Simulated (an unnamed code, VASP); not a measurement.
# One calculation of ScAl3As4, two programs

```xyz
8
Lattice="4.0465 0.0214 0.0037 -2.0047 3.4598 -0.0520 0.0123 -0.1939 13.8370" Properties=species:S:1:pos:R:3 pbc="T T T"
Sc   -1.9825    3.3527    3.4014
Al   -1.9576    3.3281   10.2645
Al   -0.0239    2.0966   13.7344
Al   -0.0584    2.2651    7.0557
As    0.0689   -0.0431    0.6270
As    2.0895    3.4050    7.6990
As   -0.0055    2.2726    4.5173
As    0.0035    2.1565   11.0943
```

Change from the starting cell: cell x1, atoms moved at random (sigma 0.05 Å) and cell strained at random (1.5 %), then relaxed without symmetry.

Alike in both runs: task relaxation of cell and atoms; functional PBE; k mesh 6 × 6 × 1; occupations gaussian, width 0.1 eV; no spin polarisation.

```csv
,VASP,unnamed code
version,VASP 6.6.1,unnamed code
potentials or method,"VASP PAW PBE potentials, release 64 (Sc_sv, Al, As)","scalar-relativistic, plane waves, PAW"
plane-wave cutoff (eV),600,420
valence electrons in the cell,40,80
```

|  | VASP | unnamed code | unnamed code less VASP |
| --- | --- | --- | --- |
| gap on the k mesh at the Fermi level, each at its own relaxed structure (eV) | 1.30 | 1.32 | +0.017 |
| relaxed volume (Å³/atom) | 24.84 | 24.77 | -0.070 |
| relaxed length of the cell vector where the two differ most in proportion (Å) | 13.704 | 13.682 | -0.0217 |

VASP's potentials hold 40 valence electrons a cell and the unnamed code's 80, so a difference there can come from the potentials and not from the codes.

The k mesh is coarse, so the values compare programs but aren't converged.

How long it took:

|  | VASP | unnamed code |
| --- | --- | --- |
| wall time | not given | 184 s |
| run on | 1 core | 1 thread |
| processor | AMD EPYC 9R14 (Zen 4) | Arm Neoverse N1 |
| launch command | `mpirun -np 1 vasp_std > vasp.out` | `dft run input.yaml --threads 1 --pin off --max-ram 2560MiB --backend cpu --events-out ev --progress --plain --runs-dir out` |

Each run was timed once on a host shared with other jobs, which can slow it. The unnamed code's time covers its whole relaxation, of 6 steps. The unnamed code was a development build. These times show the scale of the cost.
